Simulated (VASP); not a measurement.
# BaZrO3 (P1) in VASP: single point with PBE

Aim: the single point of BaZrO3 with PBE.

All numbers are computed with VASP 6.6.1; they aren't measurements. Logs are shortened: lines on timing, memory, paths and dates and some standing lists are left out, and cuts for length are marked.

## 1. The cell of the first run

The typed cell holds 10 atoms: a = 4.226 Å, b = 4.229 Å, c = 8.448 Å, α = 90.01°, β = 90.02°, γ = 89.97°.

## 2. Single point, PBE

Input file INCAR:

```
SYSTEM = BaZrO3
ALGO = Normal
EDIFF = 1E-6
ENCUT = 1340
GGA = PE
GGA_COMPAT = .FALSE.
ISIF = 2
ISMEAR = 0
LASPH = .TRUE.
LCHARG = .FALSE.
LREAL = .FALSE.
LWAVE = .FALSE.
NBANDS = 51
NELM = 120
PREC = Accurate
SIGMA = 0.1
```

Input file KPOINTS:

```
k-points
0
G
  4 4 2
  0 0 0
```

Input file POSCAR:

```
BaZrO3
1.0
   -0.0007298779      4.2261136738      0.0010928587
   -0.0003571995      0.0010782213      4.2285039155
    8.4484629524     -0.0014438155     -0.0007103555
Ba Zr O
2 2 6
Direct
    0.0000161606     -0.0002676968     -0.0000043972
    0.0000622967     -0.0003002571      0.4999557603
    0.4999901736      0.4998515903      0.2499844364
    0.4999843766      0.4998876835      0.7499880969
    0.4999858310      0.5001931724     -0.0000065864
    0.4999708352      0.5002102660      0.5000152806
   -0.0000152509      0.5001830625      0.2500303460
   -0.0000055865      0.5001216652      0.7500285680
    0.4999484827      0.0000618033      0.2500010749
    0.5000626811      0.0000587105      0.7500074203
```

Potentials or basis: VASP PAW PBE potentials, release 64 (Ba_sv, Zr_sv, O_h).

Launch:

```bash
> cat potpaw_PBE.64/Ba_sv/POTCAR potpaw_PBE.64/Zr_sv/POTCAR potpaw_PBE.64/O_h/POTCAR > POTCAR
> mpirun -np 1 vasp_std > vasp.out
```

OUTCAR:

```text
SYSTEM = BaZrO3
   EDIFF = 1E-6
   ENCUT = 1340
   GGA = PE
   ISIF = 2
   ISMEAR = 0
   LASPH = .TRUE.
   LREAL = .FALSE.
   NELM = 120
   PREC = Accurate

 ion  position               nearest neighbor table
   1  0.000  1.000  1.000-   8 2.99   5 2.99  10 2.99   9 2.99   7 2.99  10 2.99   9 2.99   5 2.99
                             8 2.99   7 2.99   5 2.99   5 2.99   3 3.66   4 3.66   4 3.66   4 3.66
   2  0.000  1.000  0.500-   7 2.99   6 2.99   9 2.99  10 2.99   9 2.99   8 2.99  10 2.99   6 2.99
                             7 2.99   8 2.99   6 2.99   6 2.99   4 3.66   3 3.66   3 3.66   3 3.66
   3  0.500  0.500  0.250-   5 2.11   6 2.11   7 2.11   7 2.11   9 2.11   9 2.12   1 3.66   2 3.66
                             2 3.66   2 3.66   1 3.66   1 3.66   1 3.66   2 3.66
   4  0.500  0.500  0.750-   6 2.11   5 2.11   8 2.11   8 2.11  10 2.11  10 2.11   2 3.66   1 3.66
                             1 3.66   1 3.66   2 3.66   2 3.66   2 3.66   1 3.66
   5  0.500  0.500  1.000-   3 2.11   4 2.11   1 2.99   1 2.99   1 2.99   1 2.99
   6  0.500  0.500  0.500-   4 2.11   3 2.11   2 2.99   2 2.99   2 2.99   2 2.99
   7  1.000  0.500  0.250-   3 2.11   3 2.11   2 2.99   1 2.99   2 2.99   1 2.99
   8  1.000  0.500  0.750-   4 2.11   4 2.11   1 2.99   2 2.99   1 2.99   2 2.99
   9  0.500  0.000  0.250-   3 2.11   3 2.12   1 2.99   2 2.99   2 2.99   1 2.99
  10  0.500  0.000  0.750-   4 2.11   4 2.11   1 2.99   2 2.99   1 2.99   2 2.99

  LATTYP: Found a triclinic cell.
 ALAT       =     4.2261138781
 B/A-ratio  =     2.2349639098
 C/A-ratio  =     1.0005655763
 COS(alpha) =     0.0000789957
 COS(beta)  =     0.0005136000
 COS(gamma) =     0.4471271555

  Lattice vectors:

 A1 = (   0.0007298779,  -4.2261136738,  -0.0010928587)
 A2 = (  -8.4477330745,  -4.2246698583,  -0.0003825032)
 A3 = (   0.0003571995,  -0.0010782213,  -4.2285039155)

Analysis of symmetry for initial positions (statically):
=====================================================================
 Subroutine PRICEL returns:
 Original cell was already a primitive cell.

 Routine SETGRP: Setting up the symmetry group for a
 triclinic supercell.

 Subroutine GETGRP returns: Found  1 space group operations
 (whereof  1 operations were pure point group operations)
 out of a pool of  2 trial point group operations.

The static configuration has the point symmetry C_1 .

Analysis of symmetry for dynamics (positions and initial velocities):
=====================================================================
 Subroutine PRICEL returns:
 Original cell was already a primitive cell.

 Routine SETGRP: Setting up the symmetry group for a
 triclinic supercell.

 Subroutine GETGRP returns: Found  1 space group operations
 (whereof  1 operations were pure point group operations)
 out of a pool of  2 trial point group operations.

The dynamic configuration has the point symmetry C_1 .

 Subroutine INISYM returns: Found  1 space group operations
 (whereof  1 operations are pure point group operations),
 and found     1 'primitive' translations

----------------------------------------------------------------------------------------

                                     Primitive cell

  volume of cell :     150.9752

  direct lattice vectors                    reciprocal lattice vectors
    -0.000729878  4.226113674  0.001092859     0.000040433  0.236624041 -0.000060333
    -0.000357200  0.001078221  4.228503916     0.000019874 -0.000061152  0.236490280
     8.448462952 -0.001443815 -0.000710356     0.118364730  0.000020440  0.000009994

  length of vectors
     4.226113878  4.228504068  8.448463106     0.236624052  0.236490288  0.118364732

  position of ions in fractional coordinates (direct lattice)
     0.000016161  0.999732303  0.999995603
     0.000062297  0.999699743  0.499955760
     0.499990174  0.499851590  0.249984436
     0.499984377  0.499887683  0.749988097
     0.499985831  0.500193172  0.999993414
     0.499970835  0.500210266  0.500015281
     0.999984749  0.500183062  0.250030346
     0.999994413  0.500121665  0.750028568
     0.499948483  0.000061803  0.250001075
     0.500062681  0.000058710  0.750007420

  ion indices of the primitive-cell ions
   primitive index   ion index
                 1           1
                 2           2
                 3           3
                 4           4
                 5           5
                 6           6
                 7           7
                 8           8
                 9           9
                10          10

----------------------------------------------------------------------------------------

 KPOINTS: k-points

Automatic generation of k-mesh.
 Grid dimensions read from file:
 generate k-points for:    4    4    2

 Generating k-lattice:

  Cartesian coordinates                     Fractional coordinates (reciprocal lattice)
     0.000010108  0.059156010 -0.000015083     0.250000000  0.000000000 -0.000000000
     0.000004968 -0.000015288  0.059122570     0.000000000  0.250000000 -0.000000000
     0.059182365  0.000010220  0.000004997     0.000000000  0.000000000  0.500000000

  Length of vectors
     0.059156013  0.059122572  0.059182366

  Shift w.r.t. Gamma in fractional coordinates (k-lattice)
     0.000000000  0.000000000  0.000000000

 Subroutine IBZKPT returns following result:
 ===========================================

 Found     20 irreducible k-points:

 Following reciprocal coordinates:
            Coordinates               Weight
  0.000000  0.000000  0.000000      1.000000
  0.250000  0.000000 -0.000000      2.000000
  0.500000  0.000000 -0.000000      1.000000
  0.000000  0.250000 -0.000000      2.000000
  0.250000  0.250000  0.000000      2.000000
  0.500000  0.250000  0.000000      2.000000
[... 12 lines left out ...]
  0.250000  0.500000  0.500000      2.000000
  0.500000  0.500000  0.500000      1.000000
   k-points           NKPTS =     20   k-points in BZ     NKDIM =     20   number of bands    NBANDS=     51
   number of dos      NEDOS =    301   number of ions     NIONS =     10
   total plane-waves  NPLWV = 270000
   dimension x,y,z NGX =    50 NGY =   50 NGZ =  108
   dimension x,y,z NGXF=   100 NGYF=  100 NGZF=  216
   ions per type =               2   2   6
   NGX,Y,Z   is equivalent  to a cutoff of  19.67, 19.66, 21.25 a.u.
   NGXF,Y,Z  is equivalent  to a cutoff of  39.34, 39.32, 42.50 a.u.
 SYSTEM =  BaZrO3
   PREC   = accura    normal or accurate (medium, high low for compatibility)
   ISTART =      0    job   : 0-new  1-cont  2-samecut
   ICHARG =      2    charge: 1-file 2-atom 10-const
   ISPIN  =      1    spin polarized calculation?
   LNONCOLLINEAR =      F non collinear calculations
   LSORBIT =      F    spin-orbit coupling
   LASPH  =      T    aspherical Exc in radial PAW
   ENCUT  = 1340.0 eV  98.49 Ry    9.92 a.u.  12.61 12.62 25.22*2*pi/ulx,y,z
   NELM   =    120;   NELMIN=  2; NELMDL= -5     # of ELM steps
   EDIFF  = 0.1E-05   stopping-criterion for ELM
   LREAL  =      F    real-space projection
   EDIFFG = 0.1E-04   stopping-criterion for IOM
   NSW    =      0    number of steps for IOM
   IBRION =     -1    ionic relax: 0-MD 1-quasi-New 2-CG
   NFREE  =      0    steps in history (QN), initial steepest desc. (CG)
   ISIF   =      2    stress and relaxation
   ISYM   =      2    0-nonsym 1-usesym 2-fastsym
   POTIM  = 0.5000    time-step for ionic-motion
   TEBEG  =    0.0;   TEEND  =   0.0 temperature during run
   PSTRESS=    0.0 pullay stress
   NELECT =      80.0000    total number of electrons
   NUPDOWN=      -1.0000    fix difference up-down
   EMIN   =  10.00;   EMAX   =-10.00  energy-range for DOS
   EFERMI =   0.00;   METHOD = LEGACY
   ISMEAR =     0;   SIGMA  =   0.10  broadening in eV -4-tet -1-fermi 0-gaus
   EFERMI_NEDOS =   21; number of points for ismear=-14 and -15
   IALGO  =     38    algorithm
   IMIX   =      4    mixing-type and parameters
     AMIX     =   0.40;   BMIX     =  1.00
     AMIX_MAG =   1.60;   BMIX_MAG =  1.00
  volume/ion in A,a.u.               =      15.10       101.88
  Fermi-wavevector in a.u.,A,eV,Ry     =   1.324757  2.503428 23.877976  1.754982
  Thomas-Fermi vector in A             =   2.454268
   LORBIT       =      0    0 simple, 1 ext, 2 COOP (PROOUT), +10 PAW based schemes
   GGA     = PE    functional components
   LHFCALC =     F    Hartree Fock is set to
   AEXX    =    0.0000 exact exchange contribution
   IVDW    =     0    specifies the selected vdW correction
   LEPSILON=     F    determine dielectric tensor
   LRPA    =     F    only Hartree local field effects (RPA)
 non-spin polarized calculation
 Gauss-broadening in eV      SIGMA  =   0.10
  energy-cutoff  :     1340.00
  volume of cell :      150.98
 maximum number of plane-waves:     16876
   NGX = 25   NGY = 25   NGZ = 51

 number of electron      79.9999996 magnetization

 Free energy of the ion-electron system (eV)
  ---------------------------------------------------
  ext. energy  EPLUGINS =         0.00000000
  ---------------------------------------------------
  free energy    TOTEN  =       -83.47562281 eV

  energy without entropy =      -83.47562281  energy(sigma->0) =      -83.47562281

 E-fermi :   4.4057     XC(G=0): -10.6488

 val. band max:        3.9182393287   @ k =   0.5000   0.5000   0.0000
 cond. band min:       7.0476632543   @ k =   0.0000   0.0000   0.0000
 fundamental gap:      3.1294239256
 Fermi energy:         4.4056866996

 k-point     1 :       0.0000    0.0000    0.0000
  band No.  band energies     occupation
      1     -43.2647      2.00000
      2     -43.2614      2.00000
      3     -21.7410      2.00000
      4     -21.4724      2.00000
      5     -21.3925      2.00000
      6     -21.3920      2.00000
[... 43 lines left out ...]
     50      10.2636      0.00000
     51      10.4824      0.00000

 k-point     2 :       0.2500    0.0000   -0.0000
  band No.  band energies     occupation
      1     -43.2633      2.00000
      2     -43.2600      2.00000
      3     -21.6846      2.00000
      4     -21.6250      2.00000
      5     -21.4987      2.00000
      6     -21.3894      2.00000
[... 43 lines left out ...]
     50      10.9008      0.00000
     51      10.9113      0.00000

 k-point     3 :       0.5000    0.0000   -0.0000
  band No.  band energies     occupation
      1     -43.2619      2.00000
      2     -43.2586      2.00000
      3     -21.7400      2.00000
      4     -21.6077      2.00000
      5     -21.6060      2.00000
      6     -21.3899      2.00000
[... 43 lines left out ...]
     50      11.0811      0.00000
     51      11.1291      0.00000
[... 811 lines left out ...]
 k-point    19 :       0.2500    0.5000    0.5000
  band No.  band energies     occupation
      1     -43.2597      2.00000
      2     -43.2580      2.00000
      3     -21.6452      2.00000
      4     -21.6435      2.00000
      5     -21.4975      2.00000
      6     -21.4970      2.00000
[... 43 lines left out ...]
     50      11.3377      0.00000
     51      11.3778      0.00000

 k-point    20 :       0.5000    0.5000    0.5000
  band No.  band energies     occupation
      1     -43.2583      2.00000
      2     -43.2566      2.00000
      3     -21.6029      2.00000
      4     -21.6011      2.00000
      5     -21.6007      2.00000
      6     -21.5989      2.00000
[... 43 lines left out ...]
     50      11.3582      0.00000
     51      11.3597      0.00000

------------------------ aborting loop because EDIFF is reached ----------------------------------------

  FORCE on cell =-STRESS in cart. coord.  units (eV):
  Direction    XX          YY          ZZ          XY          YZ          ZX
  --------------------------------------------------------------------------------------
  -------------------------------------------------------------------------------------
  Total        1.0723056      0.9434073      0.8031641     -0.0040339     -0.0690671      0.0297251
  in kB       11.3795105     10.0116178      8.5233297     -0.0428088     -0.7329537      0.3154481
  external PRESSURE =       9.9714860 kB  Pullay stress =       0.0000000 kB

 VOLUME and BASIS-vectors are now :
 -----------------------------------------------------------------------------
  energy-cutoff  :     1340.00
  volume of cell :      150.98
      direct lattice vectors                 reciprocal lattice vectors
    -0.000729878  4.226113674  0.001092859     0.000040433  0.236624041 -0.000060333
    -0.000357200  0.001078221  4.228503916     0.000019874 -0.000061152  0.236490280
     8.448462952 -0.001443815 -0.000710356     0.118364730  0.000020440  0.000009994

 POSITION                                       TOTAL-FORCE (eV/Angst)
 -----------------------------------------------------------------------------------
      8.44807     -0.00030      4.22666        -0.001911     -0.000474      0.001619
      4.22350      0.00062      4.22688         0.002361     -0.001068      0.002034
      2.11144      2.11319      2.11399         0.000723      0.000571      0.001251
      6.33570      2.11245      2.11379        -0.000169      0.000966      0.000133
      8.44786      2.11209      2.11490         0.003545     -0.000091     -0.001074
      4.22382      2.11275      2.11533        -0.003574      0.000045     -0.001277
      2.11146      4.22623      2.11594        -0.000545     -0.000287     -0.001173
      6.33568      4.22555      2.11533        -0.000363      0.000839     -0.000407
      2.11176      2.11248      0.00063        -0.000012      0.000407     -0.000404
      6.33604      2.11224      0.00026        -0.000054     -0.000908     -0.000702
 -----------------------------------------------------------------------------------
    total drift:                                0.000040     -0.000036      0.000165

  FREE ENERGIE OF THE ION-ELECTRON SYSTEM (eV)
  ---------------------------------------------------
  free  energy   TOTEN  =       -83.4756228115 eV

  energy  without entropy=      -83.4756228115  energy(sigma->0) =      -83.47562281
```

Wall time 19 min (1 thread of Intel Xeon Platinum 8259CL at 2.50GHz (Skylake/Cascade Lake), shared host); peak memory 0.9 GiB.

Results:

```
Free energy            : -83.4756 eV
Pressure               : 1.0 GPa
Largest force          : 0.004 eV/Å
Band gap on the k mesh : 3.13 eV
```

Forces in eV/Å, atoms in the order of the input:
```
Ba  -0.002  0.000  0.002
Ba   0.002 -0.001  0.002
Zr   0.001  0.001  0.001
Zr   0.000  0.001  0.000
O    0.004  0.000 -0.001
O   -0.004  0.000 -0.001
O   -0.001  0.000 -0.001
O    0.000  0.001  0.000
O    0.000  0.000  0.000
O    0.000 -0.001 -0.001
```

Levels at points of the mesh, in eV from the valence-band top:
| k point | band 38 | band 39 | band 40 | band 41 | band 42 | band 43 |
| --- | --- | --- | --- | --- | --- | --- |
| (0.00, 0.00, 0.00) | -0.25 | -0.25 | -0.25 | 3.13 | 3.13 | 3.14 |
| (0.50, 0.00, 0.00) | -0.49 | -0.48 | -0.07 | 3.55 | 5.52 | 5.52 |
| (0.00, 0.50, 0.00) | -0.48 | -0.48 | -0.07 | 3.55 | 5.51 | 5.52 |
| (0.50, 0.50, 0.00) | 0.00 | 0.00 | 0.00 | 5.51 | 5.52 | 5.88 |
| (0.00, 0.00, 0.50) | -0.40 | -0.40 | -0.40 | 3.32 | 3.32 | 4.29 |
| (0.50, 0.00, 0.50) | -0.72 | -0.45 | -0.45 | 4.55 | 4.56 | 5.52 |
| (0.00, 0.50, 0.50) | -0.72 | -0.45 | -0.45 | 4.55 | 4.56 | 5.51 |
| (0.50, 0.50, 0.50) | -0.48 | -0.04 | -0.04 | 5.84 | 5.84 | 5.85 |

Caveat: spin-orbit coupling is left out, which moves the levels of the heavy elements. A k mesh can miss the band edges.
